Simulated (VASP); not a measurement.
Runs of VASP 6.6.1 on Ta. The structure is that of space group Im-3m (No. 229), or close to it. The cells are those of the table. 

| task | level | cell | cutoff (eV) | gap on the mesh (eV) | pressure (GPa) | relaxed volume (Å³/atom) |
| --- | --- | --- | --- | --- | --- | --- |
| relaxation of cell and atoms | r2SCAN+rVV10 | relaxed from a = 2.860 Å, angles 109.5°, 1 atom | 550 | none | 0.1 | 18.01 |
| single point | r2SCAN | a = 2.863 Å, angles 109.5°, 1 atom | 550 | none | (b) | - |
| single point | PBE+D3(BJ) | a = 2.844 Å, angles 109.5°, 1 atom | 500 | none | 0.1 | - |
| relaxation of cell and atoms | PBE+D3(BJ) | relaxed from a = 2.860 Å, angles 109.5°, 1 atom | 500 | none | 0.0 | 17.73 |
| single point | revPBE+D3(BJ) | a = 2.834 Å, angles 109.5°, 1 atom | 500 | none | 0.1 | - |
| relaxation of cell and atoms | revPBE+D3(BJ) | relaxed from a = 2.860 Å, angles 109.5°, 1 atom | 500 | none | -0.1 | 17.54 |
| single point | r2SCAN+rVV10 | a = 2.854 Å, angles 109.5°, 1 atom | 550 | none | 1.4 | - |
| relaxation of cell and atoms | r2SCAN | relaxed from a = 2.860 Å, angles 109.5°, 1 atom | 550 | none | 0.0 | (a) |

Alike in all rows: potentials or basis VASP PAW PBE potentials, release 64 (Ta_pv); no spin polarisation; k mesh 12 × 12 × 12; smearing fermi-dirac 0.1 eV.

Q: Estimate the missing entries.

A: (a) 18.12; (b) 0.6.

Caveats: spin-orbit coupling is left out, which moves the levels of the heavy elements; the PAW data sets were made with another functional, which shifts forces and pressure a little (at least some runs); the dispersion term is far too large for a dense solid, which distorts pressure and volume (at least some runs).

A k mesh can miss the band edges, and the runs leave out spin-orbit coupling on Ta.

A gap of «none» marks levels without a gap at the run's occupations.

Cost: 8 timed runs behind this took 20 s to 3.3 min of wall time each (median 56 s), on one MPI rank of Intel Xeon 8259CL. Of these: revPBE+D3(BJ) single point, 20 s; PBE+D3(BJ) single point, 20 s; PBE+D3(BJ) cell relaxation, 37 s; revPBE+D3(BJ) cell relaxation, 37 s; r2SCAN single point, 75 s; r2SCAN cell relaxation, 3.3 min. Launch command: `mpirun -np 1 vasp_std > vasp.out`. The times give a sense of scale, and aren't a controlled comparison. The hosts were shared with other jobs, which can slow a run.
